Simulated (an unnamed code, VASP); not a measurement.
GaAs: VASP beside the unnamed code

```
Ga As
1.0
     4.06206    0.00000    0.00000
     0.00000    5.74461    0.00000
     0.00000    0.00000   18.03100
Ga As
2 2
Direct
  0.00000 0.83780 0.48393
  0.50000 0.33780 0.51607
  0.50000 0.66220 0.42999
  0.00000 0.16220 0.57001
```

Alike in both runs: functional PBE; k mesh 8 × 5 × 1; occupations fermi-dirac, width 0.02 eV; no spin polarisation.

The unnamed code relaxed the structure, and its values are those at the end. VASP's run is a single point on that final structure, the one shown.

|  | VASP | unnamed code |
| --- | --- | --- |
| version | VASP 6.6.1 | unnamed code |
| potentials or method | VASP PAW PBE potentials, release 64 (Ga_d, As) | PAW with the unnamed code's default frozen-core files, scalar-relativistic |
| plane-wave cutoff (eV) | 520 | 420 |
| valence electrons in the cell | 36 | 56 |

|  | VASP | unnamed code | unnamed code less VASP |
| --- | --- | --- | --- |
| gap on the k mesh at the Fermi level (eV) | 1.50 | 1.51 | +0.003 |
| rms of the force components (eV/Å) | 0.012 | 0.000 | -0.0118 |

VASP's potentials hold 36 valence electrons a cell and the unnamed code's 56, so a difference there can come from the potentials and not from the codes. The unnamed code's warnings: stress scf threshold loose.

How long it took:

- unnamed code: 163 s of wall time on 1 thread of an Arm Neoverse V2, started by `dft run input.yaml --threads 1 --pin off --max-ram 3584MiB --backend cpu --events-out ev --progress --plain --runs-dir out`.

Each time is that of a single run on a host shared with other jobs, which can slow it. The unnamed code's time covers its whole relaxation, of 7 steps. The unnamed code was a development build. These times show the scale of the cost.
